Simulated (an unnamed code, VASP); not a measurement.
# Two plane-wave programs on Si9C3N8

```xyz
20
Lattice="6.5417 -0.1058 -0.0529 -0.1058 5.8803 -0.0308 -0.0529 -0.0308 6.2531" Properties=species:S:1:pos:R:3 pbc="T T T"
Si    4.3288    3.9827    5.2588
Si    4.6102    5.2464    2.5025
Si   -0.0227    5.2290    5.6130
Si    1.9085    5.8237    1.6546
Si    2.8919    3.0213    0.6682
Si    2.2330    4.7353    3.7762
Si    4.2047    2.0881    2.9916
Si   -0.0400    1.4120    2.7446
Si    5.7630    3.0815    1.2140
C     1.1449    4.2609    0.6771
C     1.5001    2.6820    4.9964
C     5.9721    2.0455    5.5980
N     0.3686    2.3746    4.5403
N     3.0434    3.4801    3.0519
N     3.0603    1.4701    1.8235
N     0.5532    5.5159    3.9978
N     4.0404    5.3398    4.2937
N     6.3125    1.0378   -0.0389
N     4.6044    2.5216    4.7428
N     3.8016    4.4798    0.5519
```

Alike in both runs: task single point; functional PBE; k mesh 4 × 4 × 4; occupations fermi-dirac, width 0.3447 eV; no spin polarisation.

|  | VASP | unnamed code |
| --- | --- | --- |
| version | VASP 6.6.1 | unnamed code |
| potentials or method | VASP PAW PBE potentials, release 64 (Si, C, N) | scalar-relativistic, plane waves, PAW |
| plane-wave cutoff (eV) | 520 | 420 |
| valence electrons in the cell | 88 | 88 |

VASP gave:

| Item | Value |
| --- | --- |
| gap on the k mesh at the Fermi level (eV) | none |
| rms of the force components (eV/Å) | 1.965 |

**Question.** What did the unnamed code give for the same quantities?

**Answer.** gap on the k mesh at the Fermi level (eV): none; rms of the force components (eV/Å): 1.947.

Atom by atom the forces differ by 0.040 eV/Å (rms over components). A gap of «none» marks a metal or a gap that the smearing closes. With one functional, cell and mesh, what is left measures potentials, basis and numerics.

Noted on VASP's run: the standard files for N, O and F lose accuracy on very short bonds.

Run times:

|  | VASP | unnamed code |
| --- | --- | --- |
| wall time | not given | 48 s |
| run on | 1 core | 2 threads |
| processor | Intel Xeon 6975P-C (Granite Rapids) | Arm Neoverse V1 |
| launch command | `mpirun -np 1 vasp_std > vasp.out` | `dft run input.yaml --threads 2 --pin off --max-ram 5120MiB --backend cpu --events-out ev --progress --plain --runs-dir out` |

Each time is that of a single run on a host shared with other jobs, which can slow it. A run may also have computed things that aren't shown. The unnamed code was a development build.
